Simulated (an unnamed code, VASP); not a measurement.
One calculation of K, two programs

Contents of POSCAR:

```
K
1.0
    3.9548282321      0.0000000000      0.0000000000
    0.0000000000      4.3104394900      0.0000000000
    0.0000000000      0.0000000000      3.9548282321
K
1
Direct
    0.0000000000      0.0000000000      0.0000000000
```

INCAR.step1

```
SYSTEM = K
  PREC = Accurate
  ENCUT = 520
  ISMEAR = 0
  SIGMA = 0.15
  LREAL = .False.
  LASPH = .True.
  NELM = 100
  NBANDS = 10
  GGA = PE
  ALGO = Normal
  EDIFF = 1E-4
  LWAVE = .True.
  LCHARG = .False.
```

INCAR.step2

```
SYSTEM = K
  PREC = Accurate
  ENCUT = 520
  EDIFF = 1E-6
  ISMEAR = 0
  SIGMA = 0.15
  LREAL = .False.
  LASPH = .True.
  NELM = 100
  ALGO = Normal
  ISIF = 2
  LWAVE = .False.
  LCHARG = .False.
  METAGGA = R2SCAN
  LMIXTAU = .True.
  NBANDS = 10
  ISTART = 1
```

Contents of KPOINTS:

```
regular mesh
0
Gamma
  10 10 10
  0 0 0
```

Input for the unnamed code:

```yaml
crystal:
  lattice:
    - [3.9548282321, 0.0, 0.0]
    - [0.0, 4.31043949, 0.0]
    - [0.0, 0.0, 3.9548282321]
  atoms:
    - { symbol: K, position: [0.0, 0.0, 0.0] }
basis:
  ecutwfc: 500
kpoints:
  mp_grid: { grid: [10, 10, 10] }
hamiltonian:
  xc: r2scan
scf:
  occupations: { method: gaussian, width: 0.15 }
output:
  forces: true
  stress: true
  eigenvalues: true
```

Change from the starting cell: normal strain along x -0.0825, normal strain along z -0.0825.

Alike in both runs: task single point; functional r2SCAN; k mesh 10 × 10 × 10; occupations gaussian, width 0.15 eV; no spin polarisation.

|  | VASP | unnamed code |
| --- | --- | --- |
| version | VASP 6.6.1 | unnamed code |
| potentials or method | VASP PAW PBE potentials, release 64 (K_sv) | scalar-relativistic, plane waves, PAW |
| plane-wave cutoff (eV) | 520 | 500 |
| valence electrons in the cell | 9 | 9 |

The unnamed code gave:

| Property | Result |
| --- | --- |
| gap on the k mesh at the Fermi level (eV) | none |
| pressure (GPa) | 0.7 |
| traceless stress, the component that is largest in VASP (GPa) | -0.79 |

Q: Estimate VASP's values.

A: gap on the k mesh at the Fermi level (eV): none; pressure (GPa): 0.6; traceless stress, the component that is largest in VASP (GPa): -0.79.

VASP's potentials were made for PBE, not for r2SCAN. A gap of «none» marks a metal or a gap that the smearing closes.

Time and hardware:

|  | unnamed code | VASP |
| --- | --- | --- |
| wall time | 2.5 s | not given |
| run on | 1 thread | 1 core |
| processor | AMD EPYC 9R45 (Zen 5) | Intel Xeon 6975P-C (Granite Rapids) |
| launch command | `dft run input.yaml --threads 1 --pin off --max-ram 2048MiB --backend cpu --events-out ev --progress --plain --runs-dir out` | `mpirun -np 1 vasp_std > vasp.out` |

Each run was timed once on a shared host, so it is rough. A time includes anything else that the run computed. The unnamed code was a development build.
